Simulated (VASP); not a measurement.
# ZrC (Fm-3m) in VASP: single point with PBE

Aim: the single point of ZrC with PBE.

Everything below comes from runs of VASP 6.6.1. Logs are shortened: lines on timing, memory, paths and dates and some standing lists are left out, and cuts for length are marked.

## 1. The cell of the first run

It takes space group Fm-3m (No. 225, cubic). Conventional cell: a = 4.709 Å, b = 4.709 Å, c = 4.709 Å, α = 90.00°, β = 90.00°, γ = 90.00°. Zr (site symmetry m-3m) has 6 C at 2.35 Å within 3.1 Å. C (site symmetry m-3m) has 6 Zr at 2.35 Å within 3.1 Å.

## 2. Single point, PBE

Contents of INCAR:

```
SYSTEM = ZrC
PREC = Accurate ; ENCUT = 600
EDIFF = 1E-6 ; ISMEAR = 0
SIGMA = 0.1 ; LREAL = .False.
LASPH = .True. ; NELM = 120
ALGO = Normal ; ISIF = 2
LWAVE = .False. ; LCHARG = .False.
GGA = PE ; NBANDS = 15
GGA_COMPAT = .False.
```

Contents of KPOINTS:

```
Automatic mesh
0
Gamma
  16 16 16
  0 0 0
```

Contents of POSCAR:

```
ZrC
1.0
    0.0000000000      2.3546782422      2.3546782422
    2.3546782422      0.0000000000      2.3546782422
    2.3546782422      2.3546782422      0.0000000000
Zr C
1 1
Direct
    0.5000000000      0.5000000000      0.5000000000
    0.0000000000      0.0000000000      0.0000000000
```

Potentials or basis: VASP PAW PBE potentials, release 64 (Zr_sv, C).

Started as:

```
cat potpaw_PBE.64/Zr_sv/POTCAR potpaw_PBE.64/C/POTCAR > POTCAR
mpirun -np 1 vasp_std > vasp.out
```

OUTCAR:

```text
SYSTEM = ZrC
   PREC = Accurate
   ENCUT = 600
   EDIFF = 1E-6
   ISMEAR = 0
   LREAL = .False.
   LASPH = .True.
   NELM = 120
   ISIF = 2
   GGA = PE

 ion  position               nearest neighbor table
   1  0.500  0.500  0.500-   2 2.35   2 2.35   2 2.35   2 2.35   2 2.35   2 2.35
   2  0.000  0.000  0.000-   1 2.35   1 2.35   1 2.35   1 2.35   1 2.35   1 2.35

  LATTYP: Found a face centered cubic cell.
 ALAT       =     4.7093564844

  Lattice vectors:

 A1 = (   0.0000000000,   2.3546782422,   2.3546782422)
 A2 = (   2.3546782422,   0.0000000000,   2.3546782422)
 A3 = (   2.3546782422,   2.3546782422,   0.0000000000)

Analysis of symmetry for initial positions (statically):
=====================================================================
 Subroutine PRICEL returns:
 Original cell was already a primitive cell.

 Routine SETGRP: Setting up the symmetry group for a
 face centered cubic supercell.

 Subroutine GETGRP returns: Found 48 space group operations
 (whereof 48 operations were pure point group operations)
 out of a pool of 48 trial point group operations.

The static configuration has the point symmetry O_h .

Analysis of symmetry for dynamics (positions and initial velocities):
=====================================================================
 Subroutine PRICEL returns:
 Original cell was already a primitive cell.

 Routine SETGRP: Setting up the symmetry group for a
 face centered cubic supercell.

 Subroutine GETGRP returns: Found 48 space group operations
 (whereof 48 operations were pure point group operations)
 out of a pool of 48 trial point group operations.

The dynamic configuration has the point symmetry O_h .

 Subroutine INISYM returns: Found 48 space group operations
 (whereof 48 operations are pure point group operations),
 and found     1 'primitive' translations

----------------------------------------------------------------------------------------

                                     Primitive cell

  volume of cell :      26.1111

  direct lattice vectors                    reciprocal lattice vectors
     0.000000000  2.354678242  2.354678242    -0.212343237  0.212343237  0.212343237
     2.354678242  0.000000000  2.354678242     0.212343237 -0.212343237  0.212343237
     2.354678242  2.354678242  0.000000000     0.212343237  0.212343237 -0.212343237

  length of vectors
     3.330017905  3.330017905  3.330017905     0.367789275  0.367789275  0.367789275

  position of ions in fractional coordinates (direct lattice)
     0.500000000  0.500000000  0.500000000
     0.000000000  0.000000000  0.000000000

  ion indices of the primitive-cell ions
   primitive index   ion index
                 1           1
                 2           2

----------------------------------------------------------------------------------------

 KPOINTS: Automatic mesh

Automatic generation of k-mesh.
 Grid dimensions read from file:
 generate k-points for:   16   16   16

 Generating k-lattice:

  Cartesian coordinates                     Fractional coordinates (reciprocal lattice)
    -0.013271452  0.013271452  0.013271452     0.062500000  0.000000000  0.000000000
     0.013271452 -0.013271452  0.013271452     0.000000000  0.062500000  0.000000000
     0.013271452  0.013271452 -0.013271452     0.000000000  0.000000000  0.062500000

  Length of vectors
     0.022986830  0.022986830  0.022986830

  Shift w.r.t. Gamma in fractional coordinates (k-lattice)
     0.000000000  0.000000000  0.000000000

 Subroutine IBZKPT returns following result:
 ===========================================

 Found    145 irreducible k-points:

 Following reciprocal coordinates:
            Coordinates               Weight
  0.000000  0.000000  0.000000      1.000000
  0.062500  0.000000  0.000000      8.000000
  0.125000  0.000000  0.000000      8.000000
  0.187500  0.000000  0.000000      8.000000
  0.250000  0.000000  0.000000      8.000000
  0.312500  0.000000  0.000000      8.000000
[... 16 lines left out ...]
 -0.125000  0.062500  0.000000     24.000000
 -0.062500  0.062500  0.000000     12.000000
 [... further k-points ...]
   k-points           NKPTS =    145   k-points in BZ     NKDIM =    145   number of bands    NBANDS=     15
   number of dos      NEDOS =    301   number of ions     NIONS =      2
   total plane-waves  NPLWV =  21952
   dimension x,y,z NGX =    28 NGY =   28 NGZ =   28
   dimension x,y,z NGXF=    56 NGYF=   56 NGZF=   56
   ions per type =               1   1
   NGX,Y,Z   is equivalent  to a cutoff of  13.98, 13.98, 13.98 a.u.
   NGXF,Y,Z  is equivalent  to a cutoff of  27.96, 27.96, 27.96 a.u.
 SYSTEM =  ZrC
   PREC   = accura    normal or accurate (medium, high low for compatibility)
   ISTART =      0    job   : 0-new  1-cont  2-samecut
   ICHARG =      2    charge: 1-file 2-atom 10-const
   ISPIN  =      1    spin polarized calculation?
   LNONCOLLINEAR =      F non collinear calculations
   LSORBIT =      F    spin-orbit coupling
   LASPH  =      T    aspherical Exc in radial PAW
   ENCUT  =  600.0 eV  44.10 Ry    6.64 a.u.   6.65  6.65  6.65*2*pi/ulx,y,z
   NELM   =    120;   NELMIN=  2; NELMDL= -5     # of ELM steps
   EDIFF  = 0.1E-05   stopping-criterion for ELM
   LREAL  =      F    real-space projection
   EDIFFG = 0.1E-04   stopping-criterion for IOM
   NSW    =      0    number of steps for IOM
   IBRION =     -1    ionic relax: 0-MD 1-quasi-New 2-CG
   NFREE  =      0    steps in history (QN), initial steepest desc. (CG)
   ISIF   =      2    stress and relaxation
   ISYM   =      2    0-nonsym 1-usesym 2-fastsym
   POTIM  = 0.5000    time-step for ionic-motion
   TEBEG  =    0.0;   TEEND  =   0.0 temperature during run
   PSTRESS=    0.0 pullay stress
   NELECT =      16.0000    total number of electrons
   NUPDOWN=      -1.0000    fix difference up-down
   EMIN   =  10.00;   EMAX   =-10.00  energy-range for DOS
   EFERMI =   0.00;   METHOD = LEGACY
   ISMEAR =     0;   SIGMA  =   0.10  broadening in eV -4-tet -1-fermi 0-gaus
   EFERMI_NEDOS =   21; number of points for ismear=-14 and -15
   IALGO  =     38    algorithm
   IMIX   =      4    mixing-type and parameters
     AMIX     =   0.40;   BMIX     =  1.00
     AMIX_MAG =   1.60;   BMIX_MAG =  1.00
  volume/ion in A,a.u.               =      13.06        88.10
  Fermi-wavevector in a.u.,A,eV,Ry     =   1.390507  2.627678 26.307006  1.933510
  Thomas-Fermi vector in A             =   2.514436
   LORBIT       =      0    0 simple, 1 ext, 2 COOP (PROOUT), +10 PAW based schemes
   GGA     = PE    functional components
   LHFCALC =     F    Hartree Fock is set to
   AEXX    =    0.0000 exact exchange contribution
   IVDW    =     0    specifies the selected vdW correction
   LEPSILON=     F    determine dielectric tensor
   LRPA    =     F    only Hartree local field effects (RPA)
 non-spin polarized calculation
 Gauss-broadening in eV      SIGMA  =   0.10
  energy-cutoff  :      600.00
  volume of cell :       26.11
 maximum number of plane-waves:       895
   NGX = 13   NGY = 13   NGZ = 13

 number of electron      16.0000000 magnetization

 Free energy of the ion-electron system (eV)
  ---------------------------------------------------
  ext. energy  EPLUGINS =         0.00000000
  ---------------------------------------------------
  free energy    TOTEN  =       -19.46312027 eV

  energy without entropy =      -19.46118072  energy(sigma->0) =      -19.46215050

 E-fermi :   9.5362     XC(G=0): -12.1051

 val. band max:        9.5281533640   @ k =   0.3125   0.2500   0.0000
 cond. band min:       9.5379354916   @ k =   0.4375   0.4375   0.0000
 fundamental gap:      0.0097821276
 Fermi energy:         9.5361927595

 k-point     1 :       0.0000    0.0000    0.0000
  band No.  band energies     occupation
      1     -38.5804      2.00000
      2     -16.2949      2.00000
      3     -16.2949      2.00000
      4     -16.2949      2.00000
      5      -1.7398      2.00000
      6      10.4801      0.00000
      7      10.4801      0.00000
      8      10.4801      0.00000
      9      10.6391      0.00000
     10      10.6391      0.00000
     11      10.6391      0.00000
     12      12.3429      0.00000
     13      12.3429      0.00000
     14      16.7896      0.00000
     15      20.0009      0.00000

 k-point     2 :       0.0625    0.0000    0.0000
  band No.  band energies     occupation
      1     -38.5767      2.00000
      2     -16.3292      2.00000
      3     -16.2979      2.00000
      4     -16.2979      2.00000
      5      -1.6516      2.00000
      6       9.7414      0.00371
      7       9.9399      0.00000
      8       9.9399      0.00000
      9      10.8515      0.00000
     10      10.8515      0.00000
     11      11.1733      0.00000
     12      12.8538      0.00000
     13      12.8538      0.00000
     14      16.9847      0.00000
     15      20.2442      0.00000

 k-point     3 :       0.1250    0.0000    0.0000
  band No.  band energies     occupation
      1     -38.5661      2.00000
      2     -16.4256      2.00000
      3     -16.3064      2.00000
      4     -16.3064      2.00000
      5      -1.3957      2.00000
      6       8.7933      2.00000
      7       9.1644      2.00000
      8       9.1644      2.00000
      9      11.1374      0.00000
     10      11.1374      0.00000
     11      11.5954      0.00000
     12      13.8826      0.00000
     13      13.8826      0.00000
     14      17.4908      0.00000
     15      20.9128      0.00000
[... 343 lines left out ...]
 k-point    23 :      -0.1250    0.0625    0.0000
  band No.  band energies     occupation
      1     -38.5583      2.00000
      2     -16.4814      2.00000
      3     -16.3373      2.00000
      4     -16.3017      2.00000
      5      -1.2103      2.00000
      6       8.2705      2.00000
      7       8.6470      2.00000
      8       8.9468      2.00000
      9      11.0328      0.00000
     10      11.6805      0.00000
     11      11.9509      0.00000
     12      13.7070      0.00000
     13      14.9530      0.00000
     14      17.8692      0.00000
     15      21.3777      0.00000

 k-point    24 :      -0.0625    0.0625    0.0000
  band No.  band energies     occupation
      1     -38.5707      2.00000
      2     -16.3765      2.00000
      3     -16.3166      2.00000
      4     -16.2965      2.00000
      5      -1.5089      2.00000
      6       9.1584      2.00000
      7       9.3710      1.98054
      8       9.5160      1.22494
      9      10.7812      0.00000
     10      11.3986      0.00000
     11      11.4820      0.00000
     12      12.9623      0.00000
     13      13.8141      0.00000
     14      17.2983      0.00000
     15      20.6289      0.00000

 [... further k-points ...]

------------------------ aborting loop because EDIFF is reached ----------------------------------------

  FORCE on cell =-STRESS in cart. coord.  units (eV):
  Direction    XX          YY          ZZ          XY          YZ          ZX
  --------------------------------------------------------------------------------------
  -------------------------------------------------------------------------------------
  Total        0.0101545      0.0101545      0.0101545     -0.0000000      0.0000000      0.0000000
  in kB        0.6230839      0.6230839      0.6230839     -0.0000000      0.0000000      0.0000000
  external PRESSURE =       0.6230839 kB  Pullay stress =       0.0000000 kB

 VOLUME and BASIS-vectors are now :
 -----------------------------------------------------------------------------
  energy-cutoff  :      600.00
  volume of cell :       26.11
      direct lattice vectors                 reciprocal lattice vectors
     0.000000000  2.354678242  2.354678242    -0.212343237  0.212343237  0.212343237
     2.354678242  0.000000000  2.354678242     0.212343237 -0.212343237  0.212343237
     2.354678242  2.354678242  0.000000000     0.212343237  0.212343237 -0.212343237

 POSITION                                       TOTAL-FORCE (eV/Angst)
 -----------------------------------------------------------------------------------
      2.35468      2.35468      2.35468        -0.000000      0.000000      0.000000
      0.00000      0.00000      0.00000         0.000000     -0.000000     -0.000000
 -----------------------------------------------------------------------------------
    total drift:                                0.000000      0.000000      0.000000

  FREE ENERGIE OF THE ION-ELECTRON SYSTEM (eV)
  ---------------------------------------------------
  free  energy   TOTEN  =       -19.4631202711 eV

  energy  without entropy=      -19.4611807211  energy(sigma->0) =      -19.46215050
```

It took 77 s on 1 thread of Intel Xeon 8481C, shared host; peak memory 0.21 GiB.

What came out:

```yaml
Free_energy: -19.4631 eV
Pressure: 0.1 GPa
Band_gap_on_the_k_mesh: zero (bands 8 and 9 overlap by 1.30 eV)
```
